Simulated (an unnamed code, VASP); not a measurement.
**Two plane-wave programs on Li4SiC2**

File INCAR:

```
SYSTEM = Li4SiC2
ALGO = Normal
EDIFF = 1E-7
EDIFFG = -0.04
ENCUT = 1300
GGA = PE
GGA_COMPAT = .FALSE.
IBRION = 2
ISIF = 3
ISMEAR = 0
LASPH = .TRUE.
LCHARG = .FALSE.
LREAL = .FALSE.
LWAVE = .FALSE.
NELM = 120
NELMIN = 4
NSW = 90
PREC = Accurate
SIGMA = 0.1
```

File KPOINTS:

```
k-points
0
G
  4 4 4
  0 0 0
```

The input POSCAR:

```
Li4SiC2
1.0
   -2.8607621600      2.8607621600      2.4970851800
    2.8607621600     -2.8607621600      2.4970851800
    2.8607621600      2.8607621600     -2.4970851800
Li Si C
4 1 2
Direct
    0.2738148700      0.5000000000      0.7738148700
    0.5000000000      0.2738148700      0.7738148700
    0.5000000000      0.7261851300      0.2261851300
    0.7261851300      0.5000000000      0.2261851300
    0.0000000000      0.0000000000      0.0000000000
    0.7500000000      0.2500000000      0.5000000000
    0.2500000000      0.7500000000      0.5000000000
```

Input for the unnamed code:

```yaml
crystal:
  lattice:
    - [-2.86076216, 2.86076216, 2.49708518]
    - [2.86076216, -2.86076216, 2.49708518]
    - [2.86076216, 2.86076216, -2.49708518]
  atoms:
    - { symbol: Li, position: [0.27381487, 0.5, 0.77381487] }
    - { symbol: Li, position: [0.5, 0.27381487, 0.77381487] }
    - { symbol: Li, position: [0.5, 0.72618513, 0.22618513] }
    - { symbol: Li, position: [0.72618513, 0.5, 0.22618513] }
    - { symbol: Si, position: [0.0, 0.0, 0.0] }
    - { symbol: C, position: [0.75, 0.25, 0.5] }
    - { symbol: C, position: [0.25, 0.75, 0.5] }
basis:
  ecutwfc: 420
kpoints:
  mp_grid: { grid: [4, 4, 4] }
hamiltonian:
  xc: pbe
scf:
  occupations: { method: gaussian, width: 0.1 }
  lower_state_search: "off"
output:
  forces: true
  stress: true
  eigenvalues: true
relax:
  adjacent_minimum: "off"
  f_tol: 0.04
  max_steps: 70
  cell: { stress_tol: 0.4 }
```

Change from the starting cell: species swapped into the BaP4Pd2 type (I4/mmm, No. 139).

Alike in both runs: task relaxation of cell and atoms; functional PBE; k mesh 4 × 4 × 4; occupations gaussian, width 0.1 eV; no spin polarisation.

|  | VASP | unnamed code |
| --- | --- | --- |
| version | VASP 6.6.1 | unnamed code |
| potentials or method | VASP PAW PBE potentials, release 64 (Li_sv, Si, C_h) | scalar-relativistic, plane waves, PAW |
| plane-wave cutoff (eV) | 1300 | 420 |
| valence electrons in the cell | 24 | 24 |

The unnamed code gave:

```
gap on the k mesh at the Fermi level, each at its own relaxed structure (eV)  : none
relaxed volume (Å³/atom)                                                      : 14.86
relaxed length of the cell vector where the two differ most in proportion (Å) : 6.402
```

**Question.** Which values does VASP return?

**Answer.** gap on the k mesh at the Fermi level, each at its own relaxed structure (eV): none; relaxed volume (Å³/atom): 14.40; relaxed length of the cell vector where the two differ most in proportion (Å): 6.306.

A gap of «none» marks a metal or a gap that the smearing closes.

The k mesh is coarse, so the values compare programs but aren't converged. Noted on VASP's run: the volume moved by over 15 %.

How long it took:

- unnamed code: 40 s of wall time on 1 thread of an Intel Xeon Platinum 8375C (Ice Lake), started by `dft run input.yaml --threads 1 --pin off --max-ram 2048MiB --backend cpu --events-out ev --progress --plain --runs-dir out`.

Each run was timed once on a shared host, so it is rough. The unnamed code's time covers its whole relaxation, of 21 steps. The unnamed code was a development build. These times show the scale of the cost.
